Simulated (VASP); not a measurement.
Wanted: the native input for a VASP 6.6.1 run.

```yaml
Task: single point
Functional: r2SCAN
Potentials_or_basis: VASP PAW PBE potentials, release 64 (Si, O)
Cutoff: 660 eV
k_mesh: 6 × 6 × 8
Occupations: gaussian, width 0.02 eV
Spin: no spin polarisation
Dipole_correction: no
Further_INCAR_settings: ALGO = Normal; EDIFF = 1e-06; NBANDS = 25
```

The system is SiO2.

```
Si O
1.0
     4.18518    0.00000    0.00000
     0.00000    4.18518    0.00000
     0.00000    0.00000    2.66891
Si O
2 4
Direct
  0.00000 0.00000 0.00000
  0.50000 0.50000 0.50000
  0.30610 0.30610 0.00000
  0.19390 0.80610 0.50000
  0.69390 0.69390 0.00000
  0.80610 0.19390 0.50000
```

One way to write it, as run:

POSCAR

```
SiO2
1.0
    4.1851754445      0.0000000000      0.0000000000
    0.0000000000      4.1851754445      0.0000000000
    0.0000000000      0.0000000000      2.6689060917
Si O
2 4
Direct
    0.0000000000      0.0000000000      0.0000000000
    0.5000000000      0.5000000000      0.5000000000
    0.3061006849      0.3061006849      0.0000000000
    0.1938993151      0.8061006849      0.5000000000
    0.6938993151      0.6938993151      0.0000000000
    0.8061006849      0.1938993151      0.5000000000
```

INCAR.step1

```
SYSTEM = SiO2
ALGO     = Normal         ! electronic algorithm
EDIFF    = 1E-5           ! SCF threshold, eV
ENCUT    = 660            ! plane-wave cutoff, eV
GGA      = PE             ! functional
GGA_COMPAT= .False.      
ISMEAR   = 0              ! smearing method
LASPH    = .True.         ! aspherical terms in the spheres
LCHARG   = .False.        ! write CHGCAR
LREAL    = .False.        ! projectors in reciprocal space
LWAVE    = .True.         ! write WAVECAR
NBANDS   = 25             ! bands
NELM     = 120            ! most SCF steps
PREC     = Accurate       ! precision mode
SIGMA    = 0.02           ! smearing width, eV
```

INCAR.step2

```
SYSTEM = SiO2
ALGO     = Normal         ! electronic algorithm
EDIFF    = 1E-6           ! SCF threshold, eV
ENCUT    = 660            ! plane-wave cutoff, eV
GGA_COMPAT= .False.      
ISIF     = 2              ! what is computed and relaxed
ISMEAR   = 0              ! smearing method
ISTART   = 1            
LASPH    = .True.         ! aspherical terms in the spheres
LCHARG   = .True.         ! write CHGCAR
LELF     = .True.         ! ELF
LMIXTAU  = .True.       
LREAL    = .False.        ! projectors in reciprocal space
LVHAR    = .True.       
LWAVE    = .False.        ! write WAVECAR
METAGGA  = R2SCAN         ! meta-GGA
NBANDS   = 25             ! bands
NELM     = 120            ! most SCF steps
PREC     = Accurate       ! precision mode
SIGMA    = 0.02           ! smearing width, eV
```

KPOINTS

```
k-points
0
Gamma
  6 6 8
  0 0 0
```

Potentials or basis: VASP PAW PBE potentials, release 64 (Si, O).

Command:

```sh
$ cat potpaw_PBE.64/Si/POTCAR potpaw_PBE.64/O/POTCAR > POTCAR
$ cp INCAR.step1 INCAR
$ mpirun -np 1 vasp_std > vasp.out
$ cp INCAR.step2 INCAR
$ mpirun -np 1 vasp_std > vasp.out
```

It gave:

```json
{
 "Pressure": "-0.1 GPa",
 "Largest force": "0.018 eV/Å",
 "Band gap on the k mesh": "6.51 eV"
}
```

Caveat: the PAW data sets were made with another functional, which shifts forces and pressure a little.

Wall time 5.7 min on 1 thread of Oxide Virtual Turin-like Processor (shared host), peak memory 0.17 GiB.
